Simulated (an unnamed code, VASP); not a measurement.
## GaP in VASP and in the unnamed code

File INCAR:

```
SYSTEM = GaP
PREC = Accurate ; ENCUT = 600
EDIFF = 1E-6 ; ISMEAR = 0
SIGMA = 0.1 ; LREAL = .FALSE.
LASPH = .TRUE. ; NELM = 80
ALGO = Normal ; ISIF = 3
LWAVE = .FALSE. ; LCHARG = .FALSE.
GGA = PE ; IBRION = 2
NSW = 80 ; EDIFFG = -0.01
```

Contents of KPOINTS:

```
Automatic mesh
0
G
  10 10 10
  0 0 0
```

POSCAR

```
GaP
1.0
    4.0970596247      0.0000000000      0.0000000000
    0.0000000000      4.0970596247      0.0000000000
    0.0000000000      0.0000000000      4.6583789607
Ga P
2 2
Direct
    0.5000000000      0.5000000000      0.0000000000
    0.0000000000      0.0000000000      0.0000000000
    0.5000000000      0.0000000000      0.3023582656
    0.0000000000      0.5000000000      0.6976417344
```

Input for the unnamed code:

```yaml
crystal:
  lattice:
    - [4.0970596247, 0.0, 0.0]
    - [0.0, 4.0970596247, 0.0]
    - [0.0, 0.0, 4.6583789607]
  atoms:
    - { symbol: Ga, position: [0.5, 0.5, 0.0] }
    - { symbol: Ga, position: [0.0, 0.0, 0.0] }
    - { symbol: P, position: [0.5, 0.0, 0.3023582656] }
    - { symbol: P, position: [0.0, 0.5, 0.6976417344] }
basis:
  ecutwfc: 420
kpoints:
  mp_grid: { grid: [10, 10, 10] }
hamiltonian:
  xc: pbe
scf:
  occupations: { method: gaussian, width: 0.1 }
output:
  forces: true
  stress: true
  eigenvalues: true
relax:
  adjacent_minimum: "off"
  f_tol: 0.01
  max_steps: 60
  cell: { stress_tol: 0.1 }
```

Alike in both runs: task relaxation of cell and atoms; functional PBE; k mesh 10 × 10 × 10; occupations gaussian, width 0.1 eV; no spin polarisation.

|  | VASP | unnamed code |
| --- | --- | --- |
| version | VASP 6.6.1 | unnamed code |
| potentials or method | VASP PAW PBE potentials, release 64 (Ga_d, P), cutoff 600 eV | scalar-relativistic, plane waves, PAW |
| valence electrons in the cell | 36 | 36 |

The unnamed code gave:

```
gap on the k mesh at the Fermi level, each at its own relaxed structure (eV)  : none
relaxed volume (Å³/atom)                                                      : 19.95
relaxed length of the cell vector where the two differ most in proportion (Å) : 4.736
```

Task: Which values does VASP return?

Result: gap on the k mesh at the Fermi level, each at its own relaxed structure (eV): none; relaxed volume (Å³/atom): 19.88; relaxed length of the cell vector where the two differ most in proportion (Å): 4.718.

A gap of «none» marks a metal or a gap that the smearing closes.

Run times:

|  | VASP | unnamed code |
| --- | --- | --- |
| wall time | not given | 45 s |
| run on | 1 core | 1 thread |
| processor | Intel Xeon Platinum 8259CL (Skylake/Cascade Lake) | Intel Xeon 6975P-C (Granite Rapids) |
| launch command | `mpirun -np 1 vasp_std > vasp.out` | `dft run input.yaml --threads 1 --pin off --max-ram 2560MiB --backend cpu --events-out ev --progress --plain --runs-dir out` |

Each run was timed once on a host shared with other jobs, which can slow it. The unnamed code's time covers its whole relaxation, of 6 steps. The unnamed code was a development build.
